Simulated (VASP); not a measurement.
# KTaO3: single point with PBE

KTaO3:

```
K Ta O
1.0
    -1.89608    1.89608    6.19838
     1.89608   -1.89608    6.19838
     1.89608    1.89608   -6.19838
K Ta O
1 1 3
Direct
  0.60803 0.60803 0.00000
  0.89191 0.89191 0.00000
  0.35023 0.85023 0.50000
  0.85023 0.35023 0.50000
  0.03928 0.03928 0.00000
```

The cell was generated, and may not be a known phase.

| Item | Value |
| --- | --- |
| Program | VASP 6.6.1 |
| Task | single point |
| Functional | PBE |
| Potentials or basis | VASP PAW PBE potentials, release 64 (K_sv, Ta_pv, O) |
| Cutoff | 520 eV |
| k mesh | 6 × 6 × 6 |
| Occupations | gaussian, width 0.1 eV |
| Spin | collinear spin |
| Starting moments | [0.0, 1.0, 0.0, 0.0, 0.0] μB |
| Dipole correction | no |
| Further INCAR settings | ALGO = Normal; EDIFF = 1e-06; NBANDS = 31 |

| Property | Result |
| --- | --- |
| Pressure | 0.6 GPa |
| Largest force | 0.216 eV/Å |
| Band gap on the k mesh | 2.20 eV (least direct gap 3.26 eV) |
| Net moment | 0.00 μB per cell |
| Valence electrons inside the program's atomic spheres | K 7.56; Ta 8.97; O 5.07, 5.02 (each value once) |

Forces in eV/Å, atoms in the order of the input:
```
K    0.000  0.000  0.009
Ta   0.000  0.000 -0.179
O    0.000  0.000 -0.023
O    0.000  0.000 -0.023
O    0.000  0.000  0.216
```

Stress tensor (GPa, compression positive):
```
0.52 0.00 0.00
0.00 0.52 0.00
0.00 0.00 0.84
```

Levels at points of the mesh, in eV from the valence-band top:
Spin up:
```tsv
k point	band 17	band 18	band 19	band 20	band 21	band 22
(0.00, 0.00, 0.00)	-2.36	-1.06	-1.06	2.20	2.88	5.13
(0.50, 0.00, 0.00)	-2.24	-2.23	-1.81	4.23	4.41	4.60
(0.50, 0.50, 0.00)	-1.84	-1.83	0.00	3.82	4.51	4.61
(0.50, 0.50, 0.50)	-2.34	-1.06	-1.06	2.20	4.67	4.86
```
Spin down:
```tsv
k point	band 15	band 16	band 17	band 18	band 19	band 20	band 21	band 22	band 23	band 24
(0.00, 0.00, 0.00)	-2.39	-2.39	-2.36	-1.06	-1.06	2.20	2.88	5.13	5.13	6.04
(0.50, 0.00, 0.00)	-2.99	-2.73	-2.24	-2.23	-1.81	4.23	4.41	4.60	5.16	5.85
(0.50, 0.50, 0.00)	-3.89	-3.56	-1.84	-1.83	0.00	3.82	4.51	4.61	5.02	6.86
(0.50, 0.50, 0.50)	-2.39	-2.39	-2.34	-1.06	-1.06	2.20	4.67	4.86	5.08	5.08
```

Wall time 4.6 min on 1 thread of Intel(R) Xeon(R) Platinum 8488C (Sapphire Rapids), with other jobs on the host, peak memory 0.5 GiB.

Caveat: spin-orbit coupling is left out, which moves the levels of the heavy elements. A k mesh can miss the band edges.
